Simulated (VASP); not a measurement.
# Mg5CdS6 (P4/mmm) in VASP: notebook

Runs on Mg5CdS6. Level: PBE. Tasks: relaxation of cell and atoms, single point.

All numbers are computed with VASP 6.6.1; they aren't measurements. Logs are shortened: lines on timing, memory, paths and dates and some standing lists are left out, and cuts for length are marked.

## 1. The cell of the first run

The structure is tetragonal, space group P4/mmm (No. 123). Conventional cell: a = 3.895 Å, b = 3.895 Å, c = 16.524 Å, α = 90.00°, β = 90.00°, γ = 90.00°. Within 3.6 Å of Mg (site symmetry 4mm) lie 6 S at 2.75 Å. Within 3.6 Å of Mg (site symmetry 4/mmm) lie 6 S at 2.75 Å. Mg (site symmetry 4mm) has 6 S at 2.75 Å within 3.6 Å. Within 3.6 Å of Cd (site symmetry 4/mmm) lie 6 S at 2.75 Å. S (site symmetry 4/mmm) has 6 Mg at 2.75 Å within 3.6 Å. S (site symmetry 4mm) has 6 Mg at 2.75 Å within 3.6 Å. S (site symmetry 4mm) has 5 Mg at 2.75 Å and 1 Cd at 2.75 Å within 3.6 Å. S (site symmetry 4/mmm) has 4 Cd at 2.75 Å and 2 Mg at 2.75 Å within 3.6 Å.

## 2. Relaxation of cell and atoms, PBE

INCAR reads:

```
SYSTEM = Mg5CdS6
PREC     = Accurate       ! precision mode
ENCUT    = 600            ! plane-wave cutoff, eV
EDIFF    = 1E-6           ! SCF threshold, eV
ISMEAR   = 0              ! smearing method
SIGMA    = 0.1            ! smearing width, eV
LREAL    = .False.        ! projectors in reciprocal space
LASPH    = .True.         ! aspherical terms in the spheres
NELM     = 80             ! most SCF steps
ALGO     = Normal         ! electronic algorithm
ISIF     = 3              ! what is computed and relaxed
LWAVE    = .False.        ! write WAVECAR
LCHARG   = .False.        ! write CHGCAR
GGA      = PE             ! functional
IBRION   = 2              ! ionic algorithm
NSW      = 90             ! ionic steps
EDIFFG   = -0.04          ! ionic threshold
```

KPOINTS reads:

```
regular mesh
0
Gamma
  4 4 1
  0 0 0
```

POSCAR reads:

```
Mg5CdS6
1.0
    3.8946679800      0.0000000000      0.0000000000
    0.0000000000      3.8946679800      0.0000000000
    0.0000000000      0.0000000000     16.5236768100
Mg Cd S
5 1 6
Direct
    0.0000000000      0.0000000000      0.6666666700
    0.5000000000      0.5000000000      0.5000000000
    0.0000000000      0.0000000000      0.3333333300
    0.5000000000      0.5000000000      0.1666666700
    0.5000000000      0.5000000000      0.8333333300
    0.0000000000      0.0000000000      0.0000000000
    0.0000000000      0.0000000000      0.5000000000
    0.5000000000      0.5000000000      0.3333333300
    0.0000000000      0.0000000000      0.1666666700
    0.5000000000      0.5000000000      0.0000000000
    0.0000000000      0.0000000000      0.8333333300
    0.5000000000      0.5000000000      0.6666666700
```

Potentials or basis: VASP PAW PBE potentials, release 64 (Mg, Cd, S).

The run is started by

```
$ cat potpaw_PBE.64/Mg/POTCAR potpaw_PBE.64/Cd/POTCAR potpaw_PBE.64/S/POTCAR > POTCAR
$ mpirun -np 1 vasp_std > vasp.out
```

OUTCAR:

```text
SYSTEM = Mg5CdS6
   PREC = Accurate
   ENCUT = 600
   EDIFF = 1E-6
   ISMEAR = 0
   LREAL = .False.
   LASPH = .True.
   NELM = 80
   ISIF = 3
   GGA = PE
   IBRION = 2
   NSW = 90
   EDIFFG = -0.04

 ion  position               nearest neighbor table
   1  0.000  0.000  0.667-  11 2.75  12 2.75  12 2.75  12 2.75  12 2.75   7 2.75
   2  0.500  0.500  0.500-   7 2.75   7 2.75   7 2.75   7 2.75  12 2.75   8 2.75
   3  0.000  0.000  0.333-   9 2.75   8 2.75   8 2.75   8 2.75   8 2.75   7 2.75
   4  0.500  0.500  0.167-   8 2.75   9 2.75   9 2.75   9 2.75   9 2.75  10 2.75
   5  0.500  0.500  0.833-  12 2.75  11 2.75  11 2.75  11 2.75  11 2.75  10 2.75
   6  0.000  0.000  0.000-  10 2.75  10 2.75  10 2.75  10 2.75  11 2.75   9 2.75
   7  0.000  0.000  0.500-   2 2.75   2 2.75   2 2.75   2 2.75   3 2.75   1 2.75
   8  0.500  0.500  0.333-   4 2.75   3 2.75   3 2.75   3 2.75   3 2.75   2 2.75
   9  0.000  0.000  0.167-   3 2.75   4 2.75   4 2.75   4 2.75   4 2.75   6 2.75
  10  0.500  0.500  0.000-   6 2.75   6 2.75   6 2.75   6 2.75   4 2.75   5 2.75
  11  0.000  0.000  0.833-   1 2.75   5 2.75   5 2.75   5 2.75   5 2.75   6 2.75
  12  0.500  0.500  0.667-   5 2.75   1 2.75   1 2.75   1 2.75   1 2.75   2 2.75

  LATTYP: Found a simple tetragonal cell.
 ALAT       =     3.8946679800
 C/A-ratio  =     4.2426406808

  Lattice vectors:

 A1 = (   3.8946679800,   0.0000000000,   0.0000000000)
 A2 = (   0.0000000000,   3.8946679800,   0.0000000000)
 A3 = (   0.0000000000,   0.0000000000,  16.5236768100)

Analysis of symmetry for initial positions (statically):
=====================================================================
 Subroutine PRICEL returns:
 Original cell was already a primitive cell.

 Routine SETGRP: Setting up the symmetry group for a
 simple tetragonal supercell.

 Subroutine GETGRP returns: Found 16 space group operations
 (whereof 16 operations were pure point group operations)
 out of a pool of 16 trial point group operations.

The static configuration has the point symmetry D_4h.

Analysis of symmetry for dynamics (positions and initial velocities):
=====================================================================
 Subroutine PRICEL returns:
 Original cell was already a primitive cell.

 Routine SETGRP: Setting up the symmetry group for a
 simple tetragonal supercell.

 Subroutine GETGRP returns: Found 16 space group operations
 (whereof 16 operations were pure point group operations)
 out of a pool of 16 trial point group operations.

The dynamic configuration has the point symmetry D_4h.

 Subroutine INISYM returns: Found 16 space group operations
 (whereof 16 operations are pure point group operations),
 and found     1 'primitive' translations

----------------------------------------------------------------------------------------

                                     Primitive cell

  volume of cell :     250.6384

  direct lattice vectors                    reciprocal lattice vectors
     3.894667980  0.000000000  0.000000000     0.256761297  0.000000000  0.000000000
     0.000000000  3.894667980  0.000000000     0.000000000  0.256761297  0.000000000
     0.000000000  0.000000000 16.523676810     0.000000000  0.000000000  0.060519218

  length of vectors
     3.894667980  3.894667980 16.523676810     0.256761297  0.256761297  0.060519218

  position of ions in fractional coordinates (direct lattice)
     0.000000000  0.000000000  0.666666670
     0.500000000  0.500000000  0.500000000
     0.000000000  0.000000000  0.333333330
     0.500000000  0.500000000  0.166666670
     0.500000000  0.500000000  0.833333330
     0.000000000  0.000000000  0.000000000
     0.000000000  0.000000000  0.500000000
     0.500000000  0.500000000  0.333333330
     0.000000000  0.000000000  0.166666670
     0.500000000  0.500000000  0.000000000
     0.000000000  0.000000000  0.833333330
     0.500000000  0.500000000  0.666666670

  ion indices of the primitive-cell ions
   primitive index   ion index
                 1           1
                 2           2
                 3           3
                 4           4
                 5           5
                 6           6
                 7           7
                 8           8
                 9           9
                10          10
                11          11
                12          12

----------------------------------------------------------------------------------------

 KPOINTS: regular mesh

Automatic generation of k-mesh.
 Grid dimensions read from file:
 generate k-points for:    4    4    1

 Generating k-lattice:

  Cartesian coordinates                     Fractional coordinates (reciprocal lattice)
     0.064190324  0.000000000  0.000000000     0.250000000  0.000000000  0.000000000
     0.000000000  0.064190324  0.000000000     0.000000000  0.250000000  0.000000000
     0.000000000  0.000000000  0.060519218     0.000000000  0.000000000  1.000000000

  Length of vectors
     0.064190324  0.064190324  0.060519218

  Shift w.r.t. Gamma in fractional coordinates (k-lattice)
     0.000000000  0.000000000  0.000000000

 Subroutine IBZKPT returns following result:
 ===========================================

 Found      6 irreducible k-points:

 Following reciprocal coordinates:
            Coordinates               Weight
  0.000000  0.000000  0.000000      1.000000
  0.250000  0.000000  0.000000      4.000000
  0.500000  0.000000  0.000000      2.000000
  0.250000  0.250000  0.000000      4.000000
  0.500000  0.250000  0.000000      4.000000
  0.500000  0.500000  0.000000      1.000000
   k-points           NKPTS =      6   k-points in BZ     NKDIM =      6   number of bands    NBANDS=     36
   number of dos      NEDOS =    301   number of ions     NIONS =     12
   total plane-waves  NPLWV = 143360
   dimension x,y,z NGX =    32 NGY =   32 NGZ =  140
   dimension x,y,z NGXF=    64 NGYF=   64 NGZF=  280
   ions per type =               5   1   6
   NGX,Y,Z   is equivalent  to a cutoff of  13.66, 13.66, 14.09 a.u.
   NGXF,Y,Z  is equivalent  to a cutoff of  27.32, 27.32, 28.17 a.u.
 SYSTEM =  Mg5CdS6
   PREC   = accura    normal or accurate (medium, high low for compatibility)
   ISTART =      0    job   : 0-new  1-cont  2-samecut
   ICHARG =      2    charge: 1-file 2-atom 10-const
   ISPIN  =      1    spin polarized calculation?
   LNONCOLLINEAR =      F non collinear calculations
   LSORBIT =      F    spin-orbit coupling
   LASPH  =      T    aspherical Exc in radial PAW
   ENCUT  =  600.0 eV  44.10 Ry    6.64 a.u.   7.78  7.78 33.00*2*pi/ulx,y,z
   NELM   =     80;   NELMIN=  2; NELMDL= -5     # of ELM steps
   EDIFF  = 0.1E-05   stopping-criterion for ELM
   LREAL  =      F    real-space projection
   EDIFFG = -.4E-01   stopping-criterion for IOM
   NSW    =     90    number of steps for IOM
   IBRION =      2    ionic relax: 0-MD 1-quasi-New 2-CG
   NFREE  =      1    steps in history (QN), initial steepest desc. (CG)
   ISIF   =      3    stress and relaxation
   ISYM   =      2    0-nonsym 1-usesym 2-fastsym
   POTIM  = 0.5000    time-step for ionic-motion
   TEBEG  =    0.0;   TEEND  =   0.0 temperature during run
   PSTRESS=    0.0 pullay stress
   NELECT =      58.0000    total number of electrons
   NUPDOWN=      -1.0000    fix difference up-down
   EMIN   =  10.00;   EMAX   =-10.00  energy-range for DOS
   EFERMI =   0.00;   METHOD = LEGACY
   ISMEAR =     0;   SIGMA  =   0.10  broadening in eV -4-tet -1-fermi 0-gaus
   EFERMI_NEDOS =   21; number of points for ismear=-14 and -15
   IALGO  =     38    algorithm
   IMIX   =      4    mixing-type and parameters
     AMIX     =   0.40;   BMIX     =  1.00
     AMIX_MAG =   1.60;   BMIX_MAG =  1.00
  volume/ion in A,a.u.               =      20.89       140.95
  Fermi-wavevector in a.u.,A,eV,Ry     =   1.005082  1.899330 13.744476  1.010190
  Thomas-Fermi vector in A             =   2.137739
   LORBIT       =      0    0 simple, 1 ext, 2 COOP (PROOUT), +10 PAW based schemes
   GGA     = PE    functional components
   LHFCALC =     F    Hartree Fock is set to
   AEXX    =    0.0000 exact exchange contribution
   IVDW    =     0    specifies the selected vdW correction
   LEPSILON=     F    determine dielectric tensor
   LRPA    =     F    only Hartree local field effects (RPA)
 conjugate gradient relaxation of ions
 non-spin polarized calculation
 Gauss-broadening in eV      SIGMA  =   0.10
  energy-cutoff  :      600.00
  volume of cell :      250.64
 maximum number of plane-waves:      8380
 NGX is ok and might be reduce to    32

--------------------------------------- Ionic step        1  -------------------------------------------

 number of electron      58.0000004 magnetization

 Free energy of the ion-electron system (eV)
  ---------------------------------------------------
  ext. energy  EPLUGINS =         0.00000000
  ---------------------------------------------------
  free energy    TOTEN  =       -47.35071766 eV

  energy without entropy =      -47.35071766  energy(sigma->0) =      -47.35071766

 E-fermi :   3.2040     XC(G=0):  -9.2179

 val. band max:        2.7561034932   @ k =   0.5000   0.0000   0.0000
 cond. band min:       3.9774806010   @ k =   0.5000   0.5000   0.0000
 fundamental gap:      1.2213771078
 Fermi energy:         3.2039667006

 k-point     1 :       0.0000    0.0000    0.0000
  band No.  band energies     occupation
      1      -9.5687      2.00000
      2      -9.3083      2.00000
      3      -9.2390      2.00000
      4      -8.8030      2.00000
      5      -8.6590      2.00000
      6      -8.3906      2.00000
[... 354 lines left out ...]
  FREE ENERGIE OF THE ION-ELECTRON SYSTEM (eV)
  ---------------------------------------------------
  free  energy   TOTEN  =       -48.0790353262 eV

  energy  without entropy=      -48.0790353262  energy(sigma->0) =      -48.07903533

[... ionic steps 4 to 8 ...]

--------------------------------------- Ionic step        9  -------------------------------------------

 number of electron      58.0000007 magnetization

------------------------ aborting loop because EDIFF is reached ----------------------------------------

  FORCE on cell =-STRESS in cart. coord.  units (eV):
  Direction    XX          YY          ZZ          XY          YZ          ZX
  --------------------------------------------------------------------------------------
  -------------------------------------------------------------------------------------
  Total       -0.1040743     -0.1040743      0.0121082      0.0000000     -0.0000000      0.0000000
  in kB       -0.7530904     -0.7530904      0.0876163      0.0000000     -0.0000000      0.0000000
  external PRESSURE =      -0.4728549 kB  Pullay stress =       0.0000000 kB
[... 77 lines left out ...]
  energy  without entropy=      -48.1215649263  energy(sigma->0) =      -48.12156493

--------------------------------------- Ionic step       11  -------------------------------------------

 number of electron      58.0000007 magnetization

 Free energy of the ion-electron system (eV)
  ---------------------------------------------------
  ext. energy  EPLUGINS =         0.00000000
  ---------------------------------------------------
  free energy    TOTEN  =       -48.12291878 eV

  energy without entropy =      -48.12291878  energy(sigma->0) =      -48.12291878

 E-fermi :   4.2955     XC(G=0):  -9.7314

 val. band max:        3.8082506357   @ k =   0.5000   0.0000   0.0000
 cond. band min:       5.0034792534   @ k =   0.5000   0.5000   0.0000
 fundamental gap:      1.1952286177
 Fermi energy:         4.2954711841

 k-point     1 :       0.0000    0.0000    0.0000
  band No.  band energies     occupation
      1      -9.2084      2.00000
      2      -8.9123      2.00000
      3      -8.7836      2.00000
      4      -8.2743      2.00000
      5      -7.9706      2.00000
      6      -7.6127      2.00000
[... 262 lines left out ...]
  FREE ENERGIE OF THE ION-ELECTRON SYSTEM (eV)
  ---------------------------------------------------
  free  energy   TOTEN  =       -48.1229187778 eV

  energy  without entropy=      -48.1229187778  energy(sigma->0) =      -48.12291878

 reached required accuracy - stopping structural energy minimisation
```

Run time: 7.1 min. Hardware: 1 thread of Intel Xeon Platinum 8488C (Sapphire Rapids), shared host; peak memory 0.43 GiB.

Results:

```yaml
Free_energy: -48.1229 eV
Relaxed_volume: 18.46 Å³/atom
Relaxed_cell: a = 3.744 Å, b = 3.744 Å, c = 15.801 Å, α = 90.00°, β = 90.00°, γ = 90.00°
Space_group_after_relaxing_to_0.1_Å: P4/mmm (No. 123)
Energy_gained_by_relaxing: 64.4 meV/atom
Ionic_steps: 11
Pressure_after_relaxing: -0.1 GPa
Largest_force_after_relaxing: 0.016 eV/Å
Band_gap_on_the_k_mesh: 1.20 eV (least direct gap 1.91 eV)
```

Forces in eV/Å, atoms in the order of the input:
```
Mg   0.000  0.000  0.012
Mg   0.000  0.000  0.000
Mg   0.000  0.000 -0.012
Mg   0.000  0.000  0.002
Mg   0.000  0.000 -0.002
Cd   0.000  0.000  0.000
S    0.000  0.000  0.000
S    0.000  0.000  0.016
S    0.000  0.000  0.014
S    0.000  0.000  0.000
S    0.000  0.000 -0.014
S    0.000  0.000 -0.016
```

The path:
```
step  energy change (eV)  largest force (eV/Å)  pressure (GPa)  volume (Å³)
   1              0.0000                0.3557           -7.07       250.64
   2             -0.7210                0.4283            0.99       218.67
   3             -0.7283                0.4221            0.10       221.23
   4             -0.7281                0.4205           -0.09       221.79
   5             -0.7430                0.2630           -0.10       221.73
   6             -0.7547                0.1677           -0.10       221.59
   7             -0.7616                0.1111            0.08       221.05
   8             -0.7664                0.1475            0.39       220.13
   9             -0.7706                0.1020           -0.05       221.42
  10             -0.7708                0.0867           -0.19       221.83
  11             -0.7722                0.0162           -0.06       221.47
```

Final structure:
```
Mg Cd S
1.0
     3.74376    0.00000    0.00000
     0.00000    3.74376    0.00000
     0.00000    0.00000   15.80129
Mg Cd S
5 1 6
Direct
  0.00000 0.00000 0.66334
  0.50000 0.50000 0.50000
  0.00000 0.00000 0.33666
  0.50000 0.50000 0.17075
  0.50000 0.50000 0.82925
  0.00000 0.00000 0.00000
  0.00000 0.00000 0.50000
  0.50000 0.50000 0.33576
  0.00000 0.00000 0.17283
  0.50000 0.50000 0.00000
  0.00000 0.00000 0.82717
  0.50000 0.50000 0.66424
```

A k mesh can miss the band edges.

## 3. Single point, PBE

This run uses another cell than the first one, of 18.44 Å³/atom.

INCAR reads:

```
SYSTEM = Mg5CdS6
ALGO = Normal ; EDIFF = 1E-6
ENCUT = 520 ; GGA = PE
ISIF = 2 ; ISMEAR = 0
LASPH = .True. ; LCHARG = .False.
LREAL = .False. ; LWAVE = .False.
NBANDS = 41 ; NELM = 60
PREC = Accurate ; SIGMA = 0.02
```

KPOINTS reads:

```
k-points
0
Gamma
  8 8 2
  0 0 0
```

POSCAR reads:

```
Mg5CdS6
1.0
    3.7350565318      0.0000000000      0.0000000000
    0.0000000000      3.7350565318      0.0000000000
    0.0000000000      0.0000000000     15.8645470527
Mg Cd S
5 1 6
Direct
    0.0000000000      0.0000000000      0.6634564073
    0.5000000000      0.5000000000      0.5000000000
    0.0000000000      0.0000000000      0.3365435927
    0.5000000000      0.5000000000      0.1710075961
    0.5000000000      0.5000000000      0.8289924039
    0.0000000000      0.0000000000      0.0000000000
    0.0000000000      0.0000000000      0.5000000000
    0.5000000000      0.5000000000      0.3358986145
    0.0000000000      0.0000000000      0.1727905134
    0.5000000000      0.5000000000      0.0000000000
    0.0000000000      0.0000000000      0.8272094866
    0.5000000000      0.5000000000      0.6641013855
```

Potentials or basis: VASP PAW PBE potentials, release 64 (Mg, Cd, S).

The run is started by

```
$ cat potpaw_PBE.64/Mg/POTCAR potpaw_PBE.64/Cd/POTCAR potpaw_PBE.64/S/POTCAR > POTCAR
$ mpirun -np 1 vasp_std > vasp.out
```

It took 3.5 min on 1 thread of Intel Xeon Platinum 8488C (Sapphire Rapids), shared host; peak memory 0.42 GiB.

Results (log left out):

| Property | Result |
| --- | --- |
| Free energy | -48.2243 eV |
| Pressure | -0.1 GPa |
| Largest force | 0.029 eV/Å |
| Band gap on the k mesh | 1.17 eV (least direct gap 1.94 eV) |

Forces on the atoms (eV/Å):
```
Mg   0.000  0.000  0.000
Mg   0.000  0.000  0.000
Mg   0.000  0.000  0.000
Mg   0.000  0.000  0.003
Mg   0.000  0.000 -0.003
Cd   0.000  0.000  0.000
S    0.000  0.000  0.000
S    0.000  0.000  0.001
S    0.000  0.000  0.029
S    0.000  0.000  0.000
S    0.000  0.000 -0.029
S    0.000  0.000 -0.001
```

Levels at points of the mesh, in eV from the valence-band top:
| k point | band 27 | band 28 | band 29 | band 30 | band 31 | band 32 |
| --- | --- | --- | --- | --- | --- | --- |
| (0.00, 0.00, 0.00) | -0.54 | -0.50 | -0.50 | 1.43 | 2.59 | 3.10 |
| (0.50, 0.00, 0.00) | -1.00 | -0.91 | 0.00 | 4.10 | 4.22 | 4.43 |
| (0.50, 0.50, 0.00) | -2.11 | -2.09 | -2.09 | 1.17 | 2.17 | 3.35 |
| (0.00, 0.00, 0.50) | -0.76 | -0.55 | -0.55 | 1.52 | 2.50 | 3.11 |
| (0.50, 0.00, 0.50) | -1.00 | -0.66 | 0.00 | 3.86 | 3.91 | 4.83 |
| (0.50, 0.50, 0.50) | -2.28 | -2.21 | -2.21 | 1.32 | 2.59 | 2.69 |
